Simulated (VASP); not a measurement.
# Fe2O (antifluorite type) (Fm-3m) in VASP: notebook

Fe2O (antifluorite type) is run at these levels: PBE; tasks: single point.

Everything below comes from runs of VASP 6.6.1. Logs are shortened: lines on timing, memory, paths and dates and some standing lists are left out, and cuts for length are marked.

### Step 1. The cell of the first run

It takes space group Fm-3m (No. 225, cubic). The conventional cell has a = 4.799 Å, b = 4.799 Å, c = 4.799 Å, α = 90.00°, β = 90.00°, γ = 90.00°. Fe (site symmetry -43m) has 4 O at 2.08 Å and 6 Fe at 2.40 Å within 2.8 Å. O (site symmetry m-3m) has 8 Fe at 2.08 Å within 2.8 Å.

### Step 2. Single point, PBE

Contents of INCAR:

```
PREC = Accurate
ENCUT = 520
EDIFF = 1E-6
ISMEAR = -1
SIGMA = 0.06122561905347299
LREAL = False
LASPH = True
NELM = 80
ALGO = Normal
ISIF = 2
LWAVE = False
LCHARG = False
GGA = PE
NBANDS = 18
```

Contents of KPOINTS:

```
regular mesh
0
Gamma
  38 38 38
```

Contents of POSCAR:

```
Fe2O
1.0
    0.0000000000      2.3994874044      2.3994874044
    2.3994874044      0.0000000000      2.3994874044
    2.3994874044      2.3994874044      0.0000000000
Fe O
2 1
Direct
    0.2500000000      0.2500000000      0.2500000000
    0.7500000000      0.7500000000      0.7500000000
    0.0000000000      0.0000000000      0.0000000000
```

Potentials or basis: VASP PAW PBE potentials, release 64 (Fe, O).

Started as:

```console
cat potpaw_PBE.64/Fe/POTCAR potpaw_PBE.64/O/POTCAR > POTCAR
mpirun -np 1 vasp_std > vasp.out
```

OUTCAR:

```text
PREC = Accurate
   ENCUT = 520
   EDIFF = 1E-6
   ISMEAR = -1
   LREAL = False
   LASPH = True
   NELM = 80
   ISIF = 2
   GGA = PE

 ion  position               nearest neighbor table
   1  0.250  0.250  0.250-   3 2.08   3 2.08   3 2.08   3 2.08   2 2.40   2 2.40   2 2.40   2 2.40
                             2 2.40   2 2.40
   2  0.750  0.750  0.750-   3 2.08   3 2.08   3 2.08   3 2.08   1 2.40   1 2.40   1 2.40   1 2.40
                             1 2.40   1 2.40
   3  0.000  0.000  0.000-   2 2.08   2 2.08   2 2.08   1 2.08   2 2.08   1 2.08   1 2.08   1 2.08

  LATTYP: Found a face centered cubic cell.
 ALAT       =     4.7989748088

  Lattice vectors:

 A1 = (   0.0000000000,   2.3994874044,   2.3994874044)
 A2 = (   2.3994874044,   0.0000000000,   2.3994874044)
 A3 = (   2.3994874044,   2.3994874044,   0.0000000000)

Analysis of symmetry for initial positions (statically):
=====================================================================
 Subroutine PRICEL returns:
 Original cell was already a primitive cell.

 Routine SETGRP: Setting up the symmetry group for a
 face centered cubic supercell.

 Subroutine GETGRP returns: Found 48 space group operations
 (whereof 48 operations were pure point group operations)
 out of a pool of 48 trial point group operations.

The static configuration has the point symmetry O_h .

Analysis of symmetry for dynamics (positions and initial velocities):
=====================================================================
 Subroutine PRICEL returns:
 Original cell was already a primitive cell.

 Routine SETGRP: Setting up the symmetry group for a
 face centered cubic supercell.

 Subroutine GETGRP returns: Found 48 space group operations
 (whereof 48 operations were pure point group operations)
 out of a pool of 48 trial point group operations.

The dynamic configuration has the point symmetry O_h .

 Subroutine INISYM returns: Found 48 space group operations
 (whereof 48 operations are pure point group operations),
 and found     1 'primitive' translations

----------------------------------------------------------------------------------------

                                     Primitive cell

  volume of cell :      27.6303

  direct lattice vectors                    reciprocal lattice vectors
     0.000000000  2.399487404  2.399487404    -0.208377839  0.208377839  0.208377839
[... 80 lines left out ...]
   ISTART =      0    job   : 0-new  1-cont  2-samecut
   ICHARG =      2    charge: 1-file 2-atom 10-const
   ISPIN  =      1    spin polarized calculation?
   LNONCOLLINEAR =      F non collinear calculations
   LSORBIT =      F    spin-orbit coupling
   LASPH  =      T    aspherical Exc in radial PAW
   ENCUT  =  520.0 eV  38.22 Ry    6.18 a.u.   6.31  6.31  6.31*2*pi/ulx,y,z
   NELM   =     80;   NELMIN=  2; NELMDL= -5     # of ELM steps
   EDIFF  = 0.1E-05   stopping-criterion for ELM
   LREAL  =      F    real-space projection
   EDIFFG = 0.1E-04   stopping-criterion for IOM
   NSW    =      0    number of steps for IOM
   IBRION =     -1    ionic relax: 0-MD 1-quasi-New 2-CG
   NFREE  =      0    steps in history (QN), initial steepest desc. (CG)
   ISIF   =      2    stress and relaxation
   ISYM   =      2    0-nonsym 1-usesym 2-fastsym
   POTIM  = 0.5000    time-step for ionic-motion
   TEBEG  =    0.0;   TEEND  =   0.0 temperature during run
   PSTRESS=    0.0 pullay stress
   NELECT =      22.0000    total number of electrons
   NUPDOWN=      -1.0000    fix difference up-down
   EMIN   =  10.00;   EMAX   =-10.00  energy-range for DOS
   EFERMI =   0.00;   METHOD = LEGACY
   ISMEAR =    -1;   SIGMA  =   0.06  broadening in eV -4-tet -1-fermi 0-gaus
   EFERMI_NEDOS =   21; number of points for ismear=-14 and -15
   IALGO  =     38    algorithm
   IMIX   =      4    mixing-type and parameters
     AMIX     =   0.40;   BMIX     =  1.00
     AMIX_MAG =   1.60;   BMIX_MAG =  1.00
  volume/ion in A,a.u.               =       9.21        62.15
  Fermi-wavevector in a.u.,A,eV,Ry     =   1.517355  2.867386 31.325601  2.302367
  Thomas-Fermi vector in A             =   2.626622
   LORBIT       =      0    0 simple, 1 ext, 2 COOP (PROOUT), +10 PAW based schemes
   GGA     = PE    functional components
   LHFCALC =     F    Hartree Fock is set to
   AEXX    =    0.0000 exact exchange contribution
   IVDW    =     0    specifies the selected vdW correction
   LEPSILON=     F    determine dielectric tensor
   LRPA    =     F    only Hartree local field effects (RPA)
 non-spin polarized calculation
  energy-cutoff  :      520.00
  volume of cell :       27.63
 maximum number of plane-waves:       759
 NGX is ok and might be reduce to    28

 number of electron      22.0000001 magnetization

 Free energy of the ion-electron system (eV)
  ---------------------------------------------------
  ext. energy  EPLUGINS =         0.00000000
  ---------------------------------------------------
  free energy    TOTEN  =       -19.73119485 eV

  energy without entropy =      -19.65941295  energy(sigma->0) =      -19.69530390

 E-fermi :   7.4711     XC(G=0): -13.2837

 val. band max:        7.4708637700   @ k =  -0.1842   0.2368   0.1053
 cond. band min:       7.4711298344   @ k =  -0.1579   0.2632   0.1053
 fundamental gap:      0.0002660644
 Fermi energy:         7.4711205268

 k-point     1 :       0.0000    0.0000    0.0000
  band No.  band energies     occupation
      1     -14.5558      2.00000
      2      -0.7340      2.00000
      3      -0.7340      2.00000
      4      -0.7340      2.00000
      5       3.8212      2.00000
      6       3.8212      2.00000
[... 481 lines left out ...]
      5       3.8887      2.00000
      6       3.9144      2.00000
[... 10 lines left out ...]
     17      17.2048      0.00000
     18      17.4563      0.00000

 [... further k-points ...]
[... 5 lines left out ...]
  --------------------------------------------------------------------------------------
  -------------------------------------------------------------------------------------
  Total        2.6007052      2.6007052      2.6007052      0.0000000     -0.0000000      0.0000000
  in kB      150.8051917    150.8051917    150.8051917      0.0000000     -0.0000000      0.0000000
  external PRESSURE =     150.8051917 kB  Pullay stress =       0.0000000 kB

 VOLUME and BASIS-vectors are now :
 -----------------------------------------------------------------------------
  energy-cutoff  :      520.00
  volume of cell :       27.63
      direct lattice vectors                 reciprocal lattice vectors
     0.000000000  2.399487404  2.399487404    -0.208377839  0.208377839  0.208377839
     2.399487404  0.000000000  2.399487404     0.208377839 -0.208377839  0.208377839
     2.399487404  2.399487404  0.000000000     0.208377839  0.208377839 -0.208377839

 POSITION                                       TOTAL-FORCE (eV/Angst)
 -----------------------------------------------------------------------------------
      1.19974      1.19974      1.19974         0.000000      0.000000     -0.000000
      3.59923      3.59923      3.59923        -0.000000     -0.000000      0.000000
      0.00000      0.00000      0.00000         0.000000     -0.000000      0.000000
 -----------------------------------------------------------------------------------
    total drift:                                0.000000      0.000000      0.000000

  FREE ENERGIE OF THE ION-ELECTRON SYSTEM (eV)
  ---------------------------------------------------
  free  energy   TOTEN  =       -19.7311948470 eV

  energy  without entropy=      -19.6594129478  energy(sigma->0) =      -19.69530390
```

OSZICAR:

```text
N       E                     dE             d eps       ncg     rms          rms(c)
DAV:   1     0.145406658706E+03    0.14541E+03   -0.10269E+04 52304   0.157E+03
DAV:   2    -0.108789506335E+02   -0.15629E+03   -0.14681E+03 52340   0.302E+02
DAV:   3    -0.219031178895E+02   -0.11024E+02   -0.10417E+02 58326   0.923E+01
DAV:   4    -0.221888378329E+02   -0.28572E+00   -0.28294E+00 56306   0.151E+01
DAV:   5    -0.221920582523E+02   -0.32204E-02   -0.32199E-02 55286   0.156E+00    0.168E+01
DAV:   6    -0.221309849569E+02    0.61073E-01   -0.24409E+01 72204   0.797E+01    0.150E+01
DAV:   7    -0.197367819135E+02    0.23942E+01   -0.72939E+00 67928   0.460E+01    0.504E+00
DAV:   8    -0.197340837646E+02    0.26981E-02   -0.50996E-01 54274   0.592E+00    0.131E+00
DAV:   9    -0.197311437683E+02    0.29400E-02   -0.15534E-02 57966   0.135E+00    0.425E-01
DAV:  10    -0.197311888423E+02   -0.45074E-04   -0.76783E-04 54818   0.281E-01    0.118E-01
DAV:  11    -0.197312266760E+02   -0.37834E-04   -0.11382E-04 77252   0.123E-01    0.666E-02
DAV:  12    -0.197311949925E+02    0.31684E-04   -0.42516E-05 68704   0.580E-02    0.917E-03
DAV:  13    -0.197311948470E+02    0.14550E-06   -0.33268E-06 52248   0.155E-02
   1 F= -.19731195E+02 E0= -.19695304E+02  d E =-.717819E-01
```

It took 22 min on 1 thread of Intel Xeon 8259CL, shared host; peak memory 0.73 GiB.

Results:

```yaml
Free_energy: -19.7312 eV
Pressure: 15.1 GPa
Band_gap_on_the_k_mesh: zero (bands 11 and 12 overlap by 1.16 eV)
```

Caveat: the cell stands under pressure; the run has no spin polarisation. Spin polarisation is off, so any magnetic state and its effect on volume and gap are missing.

### Step 3. Single point, PBE

This run uses another cell than the first one, of 10.19 Å³/atom.

Contents of INCAR:

```
SYSTEM = Fe2O
PREC = Accurate ; ENCUT = 520
EDIFF = 1E-6 ; ISMEAR = -1
SIGMA = 0.06122561905347299 ; LREAL = .FALSE.
LASPH = .TRUE. ; NELM = 60
ALGO = Normal ; ISIF = 2
LWAVE = .FALSE. ; LCHARG = .FALSE.
GGA = PE ; NBANDS = 18
```

Contents of KPOINTS:

```
regular mesh
0
G
  38 38 38
  0 0 0
```

Contents of POSCAR:

```
Fe2O
1.0
    0.0000000000      2.4817248902      2.4817248902
    2.4817248902      0.0000000000      2.4817248902
    2.4817248902      2.4817248902      0.0000000000
Fe O
2 1
Direct
    0.2500000000      0.2500000000      0.2500000000
    0.7500000000      0.7500000000      0.7500000000
    0.0000000000      0.0000000000      0.0000000000
```

Potentials or basis: VASP PAW PBE potentials, release 64 (Fe, O).

Started as:

```console
cat potpaw_PBE.64/Fe/POTCAR potpaw_PBE.64/O/POTCAR > POTCAR
mpirun -np 1 vasp_std > vasp.out
```

OUTCAR:

```text
SYSTEM = Fe2O
   PREC = Accurate
   ENCUT = 520
   EDIFF = 1E-6
   ISMEAR = -1
   LREAL = .FALSE.
   LASPH = .TRUE.
   NELM = 60
   ISIF = 2
   GGA = PE

 ion  position               nearest neighbor table
   1  0.250  0.250  0.250-   3 2.15   3 2.15   3 2.15   3 2.15   2 2.48   2 2.48   2 2.48   2 2.48
                             2 2.48   2 2.48
   2  0.750  0.750  0.750-   3 2.15   3 2.15   3 2.15   3 2.15   1 2.48   1 2.48   1 2.48   1 2.48
                             1 2.48   1 2.48
   3  0.000  0.000  0.000-   2 2.15   2 2.15   2 2.15   1 2.15   2 2.15   1 2.15   1 2.15   1 2.15

  LATTYP: Found a face centered cubic cell.
 ALAT       =     4.9634497804

  Lattice vectors:

 A1 = (   0.0000000000,   2.4817248902,   2.4817248902)
 A2 = (   2.4817248902,   0.0000000000,   2.4817248902)
 A3 = (   2.4817248902,   2.4817248902,   0.0000000000)

Analysis of symmetry for initial positions (statically):
=====================================================================
 Subroutine PRICEL returns:
 Original cell was already a primitive cell.

 Routine SETGRP: Setting up the symmetry group for a
 face centered cubic supercell.

 Subroutine GETGRP returns: Found 48 space group operations
 (whereof 48 operations were pure point group operations)
 out of a pool of 48 trial point group operations.

The static configuration has the point symmetry O_h .

Analysis of symmetry for dynamics (positions and initial velocities):
=====================================================================
 Subroutine PRICEL returns:
 Original cell was already a primitive cell.

 Routine SETGRP: Setting up the symmetry group for a
 face centered cubic supercell.

 Subroutine GETGRP returns: Found 48 space group operations
 (whereof 48 operations were pure point group operations)
 out of a pool of 48 trial point group operations.

The dynamic configuration has the point symmetry O_h .

 Subroutine INISYM returns: Found 48 space group operations
[... 112 lines left out ...]
   EMIN   =  10.00;   EMAX   =-10.00  energy-range for DOS
   EFERMI =   0.00;   METHOD = LEGACY
   ISMEAR =    -1;   SIGMA  =   0.06  broadening in eV -4-tet -1-fermi 0-gaus
   EFERMI_NEDOS =   21; number of points for ismear=-14 and -15
   IALGO  =     38    algorithm
   IMIX   =      4    mixing-type and parameters
     AMIX     =   0.40;   BMIX     =  1.00
     AMIX_MAG =   1.60;   BMIX_MAG =  1.00
  volume/ion in A,a.u.               =      10.19        68.76
  Fermi-wavevector in a.u.,A,eV,Ry     =   1.467074  2.772368 29.283912  2.152307
  Thomas-Fermi vector in A             =   2.582736
   LORBIT       =      0    0 simple, 1 ext, 2 COOP (PROOUT), +10 PAW based schemes
   GGA     = PE    functional components
   LHFCALC =     F    Hartree Fock is set to
   AEXX    =    0.0000 exact exchange contribution
   IVDW    =     0    specifies the selected vdW correction
   LEPSILON=     F    determine dielectric tensor
   LRPA    =     F    only Hartree local field effects (RPA)
 non-spin polarized calculation
  energy-cutoff  :      520.00
  volume of cell :       30.57
 maximum number of plane-waves:       869
 NGX is ok and might be reduce to    28

 number of electron      21.9999992 magnetization

 Free energy of the ion-electron system (eV)
  ---------------------------------------------------
  ext. energy  EPLUGINS =         0.00000000
  ---------------------------------------------------
  free energy    TOTEN  =       -19.78982671 eV

  energy without entropy =      -19.71328768  energy(sigma->0) =      -19.75155719

 E-fermi :   6.2614     XC(G=0): -12.7070

 val. band max:        6.2610118421   @ k =  -0.1842   0.2632   0.1053
 cond. band min:       6.2615103569   @ k =   0.2105   0.1842   0.0263
 fundamental gap:      0.0004985148
 Fermi energy:         6.2613761678

 k-point     1 :       0.0000    0.0000    0.0000
  band No.  band energies     occupation
      1     -14.8730      2.00000
      2      -1.0282      2.00000
      3      -1.0282      2.00000
      4      -1.0282      2.00000
      5       2.9836      2.00000
      6       3.1339      2.00000
[... 481 lines left out ...]
      5       3.1918      2.00000
      6       3.2143      2.00000
[... 10 lines left out ...]
     17      15.3415      0.00000
     18      15.5634      0.00000

 [... further k-points ...]
[... 5 lines left out ...]
  --------------------------------------------------------------------------------------
  -------------------------------------------------------------------------------------
  Total       -1.3290237     -1.3290237     -1.3290237      0.0000000      0.0000000      0.0000000
  in kB      -69.6550151    -69.6550151    -69.6550151      0.0000000      0.0000000      0.0000000
  external PRESSURE =     -69.6550151 kB  Pullay stress =       0.0000000 kB

 VOLUME and BASIS-vectors are now :
 -----------------------------------------------------------------------------
  energy-cutoff  :      520.00
  volume of cell :       30.57
      direct lattice vectors                 reciprocal lattice vectors
     0.000000000  2.481724890  2.481724890    -0.201472775  0.201472775  0.201472775
     2.481724890  0.000000000  2.481724890     0.201472775 -0.201472775  0.201472775
     2.481724890  2.481724890  0.000000000     0.201472775  0.201472775 -0.201472775

 POSITION                                       TOTAL-FORCE (eV/Angst)
 -----------------------------------------------------------------------------------
      1.24086      1.24086      1.24086         0.000000      0.000000     -0.000000
      3.72259      3.72259      3.72259        -0.000000      0.000000      0.000000
      0.00000      0.00000      0.00000         0.000000     -0.000000      0.000000
 -----------------------------------------------------------------------------------
    total drift:                                0.000000      0.000000      0.000000

  FREE ENERGIE OF THE ION-ELECTRON SYSTEM (eV)
  ---------------------------------------------------
  free  energy   TOTEN  =       -19.7898267061 eV

  energy  without entropy=      -19.7132876793  energy(sigma->0) =      -19.75155719
```

Run time: 12 min. Hardware: 1 thread of Intel Xeon 8481C, shared host; peak memory 0.81 GiB.

Results:

| Property | Result |
| --- | --- |
| Free energy | -19.7898 eV |
| Pressure | -7.0 GPa |
| Band gap on the k mesh | zero (bands 11 and 12 overlap by 1.02 eV) |

Levels at points of the mesh, in eV from the Fermi level:
```csv
k point,band 7,band 8,band 9,band 10,band 11,band 12,band 13,band 14,band 15,band 16
"(0.00, 0.00, 0.00)",-3.13,0.39,0.39,0.39,0.39,0.39,0.39,1.28,1.28,8.99
"(0.50, 0.00, 0.00)",-1.70,-1.01,-1.01,-0.83,-0.83,-0.26,1.02,1.02,1.74,4.02
"(0.50, 0.50, 0.00)",-2.42,-0.56,-0.56,-0.31,-0.31,0.12,0.52,1.22,2.97,6.63
```

Caveat: the cell stands under tension; the run has no spin polarisation. With open d or f shells a metallic result of PBE can be an artefact of self-interaction; +U or a hybrid may open a gap.
